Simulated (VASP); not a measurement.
# Al in VASP: a series of runs, part 2 of 2

VASP 6.6.1. The steps go on from the part before.

**4. Single point, r2SCAN**

This run uses another cell than the first one, of 15.49 Å³/atom.

The input, POSCAR:

```
Al
1.0
    3.8492788510      0.0000000000      0.0003587708
    0.0000000000      3.8492788677      0.0000000000
   -1.9244450084      0.0000000000      2.0908044406
Al
2
Direct
    0.0000000000      0.0000000000      0.0000000000
    0.5000000000      0.5000000000      0.0000000000
```

The input, INCAR.step1:

```
SYSTEM = Al
PREC = Accurate ; ENCUT = 550
ISMEAR = 0 ; SIGMA = 0.1
LREAL = .False. ; LASPH = .True.
NELM = 120 ; NBANDS = 10
GGA = PE ; ALGO = Normal
EDIFF = 1E-5 ; LWAVE = .True.
LCHARG = .False. ; GGA_COMPAT = .False.
```

The input, INCAR.step2:

```
SYSTEM = Al
PREC = Accurate ; ENCUT = 550
EDIFF = 1E-6 ; ISMEAR = 0
SIGMA = 0.1 ; LREAL = .False.
LASPH = .True. ; NELM = 120
ALGO = Normal ; ISIF = 2
LWAVE = .False. ; LCHARG = .False.
METAGGA = R2SCAN ; LMIXTAU = .True.
NBANDS = 10 ; ISTART = 1
GGA_COMPAT = .False.
```

The input, KPOINTS:

```
regular mesh
0
Gamma
  9 9 16
  0 0 0
```

Potentials or basis: VASP PAW PBE potentials, release 64 (Al).

Started as:

```console
$ cat potpaw_PBE.64/Al/POTCAR > POTCAR
$ cp INCAR.step1 INCAR
$ mpirun -np 1 vasp_std > vasp.out
$ cp INCAR.step2 INCAR
$ mpirun -np 1 vasp_std > vasp.out
```

OUTCAR:

```text
SYSTEM = Al
   PREC = Accurate
   ENCUT = 550
   EDIFF = 1E-6
   ISMEAR = 0
   LREAL = .False.
   LASPH = .True.
   NELM = 120
   ISIF = 2
   METAGGA = R2SCAN
   ISTART = 1

 ion  position               nearest neighbor table
   1  0.000  0.000  0.000-   2 2.72   2 2.72   2 2.72   2 2.72   2 2.84   2 2.84   2 2.84   2 2.84

   2  0.500  0.500  0.000-   1 2.72   1 2.72   1 2.72   1 2.72   1 2.84   1 2.84   1 2.84   1 2.84

  LATTYP: Found a simple monoclinic cell.
 ALAT       =     2.8416459665
 B/A-ratio  =     1.3545948063
 C/A-ratio  =     1.0001855628
 COS(beta)  =    -0.0827066880

  Lattice vectors:

 A1 = (  -1.9244450084,   0.0000000000,   2.0908044406)
 A2 = (   0.0000000000,   3.8492788677,   0.0000000000)
 A3 = (  -1.9248338426,   0.0000000000,  -2.0911632114)

Analysis of symmetry for initial positions (statically):
=====================================================================
 Subroutine PRICEL returns following result:

  LATTYP: Found a base centered monoclinic cell.
 ALAT       =     3.8492788677
 B/A-ratio  =     1.0000000000
 C/A-ratio  =     0.7382281368
 COS(beta)  =    -0.6771604028

  Lattice vectors:

 A1 = (   1.9246394255,  -1.9246394338,   0.0001793854)
 A2 = (   1.9246394255,   1.9246394339,   0.0001793854)
 A3 = (  -1.9244450084,   0.0000000000,   2.0908044406)

   2 primitive cells build up your supercell.

 Routine SETGRP: Setting up the symmetry group for a
 simple monoclinic supercell.

 Subroutine GETGRP returns: Found  4 space group operations
 (whereof  4 operations were pure point group operations)
 out of a pool of  4 trial point group operations.

The static configuration has the point symmetry C_2h.

Analysis of symmetry for dynamics (positions and initial velocities):
=====================================================================
 Subroutine PRICEL returns following result:

  LATTYP: Found a base centered monoclinic cell.
 ALAT       =     3.8492788677
 B/A-ratio  =     1.0000000000
 C/A-ratio  =     0.7382281368
 COS(beta)  =    -0.6771604028

[... 134 lines left out ...]
  volume/ion in A,a.u.               =      15.49       104.54
  Fermi-wavevector in a.u.,A,eV,Ry     =   0.947157  1.789868 12.205881  0.897107
  Thomas-Fermi vector in A             =   2.075224
   LORBIT       =      0    0 simple, 1 ext, 2 COOP (PROOUT), +10 PAW based schemes
   METAGGA = R2SCAN    functional components
   LHFCALC =     F    Hartree Fock is set to
   AEXX    =    0.0000 exact exchange contribution
   IVDW    =     0    specifies the selected vdW correction
   LEPSILON=     F    determine dielectric tensor
   LRPA    =     F    only Hartree local field effects (RPA)
 non-spin polarized calculation
 Gauss-broadening in eV      SIGMA  =   0.10
  energy-cutoff  :      550.00
  volume of cell :       30.98
 maximum number of plane-waves:       924
 NGX is ok and might be reduce to    30

 number of electron       6.0000000 magnetization

 Free energy of the ion-electron system (eV)
  ---------------------------------------------------
  ext. energy  EPLUGINS =         0.00000000
  ---------------------------------------------------
  free energy    TOTEN  =       -13.44339417 eV

  energy without entropy =      -13.44099906  energy(sigma->0) =      -13.44219661

 E-fermi :   8.6987     XC(G=0): -11.1450

 val. band max:        8.6471859782   @ k =   0.2222   0.4444   0.3750
 cond. band min:       8.7026725146   @ k =  -0.2222   0.1111   0.1875
 fundamental gap:      0.0554865363
 Fermi energy:         8.6987284069

 k-point     1 :       0.0000    0.0000    0.0000
  band No.  band energies     occupation
      1      -3.6060      2.00000
      2       5.8501      2.00000
      3       7.6030      2.00000
      4      13.8999      0.00000
      5      14.2160      0.00000
      6      14.8250      0.00000
      7      18.7447      0.00000
      8      21.7867      0.00000
      9      22.8147      0.00000
     10      22.8151      0.00000
[... 287 lines left out ...]
 k-point    24 :       0.3333    0.4444   -0.0000
  band No.  band energies     occupation
      1       0.5979      2.00000
      2       1.7310      2.00000
      3       6.8573      2.00000
      4       7.9532      2.00000
      5      17.6655      0.00000
      6      18.6736      0.00000
      7      19.2038      0.00000
      8      20.7069      0.00000
      9      21.2396      0.00000
     10      21.7491      0.00000

 [... further k-points ...]
[... 5 lines left out ...]
  --------------------------------------------------------------------------------------
  -------------------------------------------------------------------------------------
  Total        0.8916462      0.9300859     -0.0695537      0.0000000      0.0000000     -0.0019619
  in kB       46.1098531     48.0976921     -3.5968423      0.0000000      0.0000000     -0.1014552
  external PRESSURE =      30.2035677 kB  Pullay stress =       0.0000000 kB

 VOLUME and BASIS-vectors are now :
 -----------------------------------------------------------------------------
  energy-cutoff  :      550.00
  volume of cell :       30.98
      direct lattice vectors                 reciprocal lattice vectors
     3.849278851  0.000000000  0.000358771     0.259766636  0.000000000  0.239097735
     0.000000000  3.849278868  0.000000000     0.000000000  0.259788920  0.000000000
    -1.924445008  0.000000000  2.090804441    -0.000044575  0.000000000  0.478243780

 POSITION                                       TOTAL-FORCE (eV/Angst)
 -----------------------------------------------------------------------------------
      0.00000      0.00000      0.00000         0.000000      0.000000      0.000000
      1.92464      1.92464      0.00018        -0.000000      0.000000     -0.000000
 -----------------------------------------------------------------------------------
    total drift:                                0.000000     -0.000000     -0.000000

  FREE ENERGIE OF THE ION-ELECTRON SYSTEM (eV)
  ---------------------------------------------------
  free  energy   TOTEN  =       -13.4433941724 eV

  energy  without entropy=      -13.4409990553  energy(sigma->0) =      -13.44219661
```

Run time: 7.4 min. Hardware: 1 thread of Intel Xeon (Emerald Rapids), shared host; peak memory 0.23 GiB.

Results:

```yaml
Free_energy: -13.4434 eV
Pressure: 3.0 GPa
Band_gap_on_the_k_mesh: zero (bands 3 and 4 overlap by 11.39 eV)
```

Levels at points of the mesh, in eV from the Fermi level:
```tsv
k point	band 1	band 2	band 3	band 4	band 5	band 6	band 7
(0.00, 0.00, 0.00)	-12.30	-2.85	-1.10	5.20	5.52	6.13	10.05
(0.00, 0.00, 0.50)	-4.16	-2.86	-2.85	-1.10	5.20	5.52	6.13
```

Caveat: the stress differs along the axes, from -0 to 5 GPa; the PAW data sets were made with another functional, which shifts forces and pressure a little.

**5. The runs side by side**

| cell | cutoff (eV) | gap on the mesh (eV) | pressure (GPa) |
| --- | --- | --- | --- |
| a = 3.849, b = 3.849, c = 2.838 Å, angles 90.0, 132.7, 90.0°, 2 atoms | 520 | none | 3.2 |
| a = 3.849, b = 3.849, c = 2.842 Å, angles 90.0, 132.6, 90.0°, 2 atoms | 520 | none | 3.0 |
| a = 3.849, b = 3.849, c = 2.842 Å, angles 90.0, 132.6, 90.0°, 2 atoms | 550 | none | 3.0 |

Alike in all rows: task single point; level r2SCAN; potentials or basis VASP PAW PBE potentials, release 64 (Al); no spin polarisation; k mesh 9 × 9 × 16; smearing gaussian 0.1 eV.

Caveats: the PAW data sets were made with another functional, which shifts forces and pressure a little; the stress differs along the axes, from -0 to 5 GPa (at least some runs); the cell stands under pressure (at least some runs).

Total energies depend on the potentials used, so only differences within one code and one set of settings carry meaning.

The gap in the log of VASP goes by the Fermi energy; the results here count the filled bands.